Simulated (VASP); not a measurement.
The system is BaCaSe2.

```
Ca Ba Se
1.0
     2.22078    1.28217    7.29633
    -2.22078    1.28217    7.29633
     0.00000   -2.56433    7.29633
Ca Ba Se
1 1 2
Direct
  0.00000 0.00000 0.00000
  0.50000 0.50000 0.50000
  0.25880 0.25880 0.25880
  0.74120 0.74120 0.74120
```

Base run:

| Item | Value |
| --- | --- |
| Program | VASP 6.6.1 |
| Functional | PBE |
| Potentials or basis | VASP PAW PBE potentials, release 64 (Ca_sv, Ba_sv, Se) |
| Cutoff | 500 eV |
| k mesh | 4 × 4 × 4 |
| Occupations | gaussian, width 0.01 eV |
| Spin | no spin polarisation |

Its results: band gap on the k mesh 1.82 eV (least direct gap 2.38 eV); pressure 0.8 GPa; largest force 0.040 eV/Å.

Task: The run is repeated on the same cell with these changes: functional from PBE to LDA; potentials or basis from VASP PAW PBE potentials, release 64 (Ca_sv, Ba_sv, Se) to VASP PAW LDA potentials, release 64 (Ca_sv, Ba_sv, Se). What comes out?

Result: Band gap on the k mesh 1.66 eV (least direct gap 2.22 eV); pressure -2.7 GPa; largest force 0.035 eV/Å.

Caveats: spin-orbit coupling is left out, which moves the levels of the heavy elements.

A k mesh can miss the band edges.

Wall times with 4 atoms in the input: PBE single point, 1.7 min on one MPI rank of Intel Xeon 8481C; LDA single point, 2 min on one MPI rank of Intel Xeon (Emerald Rapids). Launch command: `mpirun -np 1 vasp_std > vasp.out`. The times give a sense of scale, and aren't a controlled comparison. The hosts were shared with other jobs.
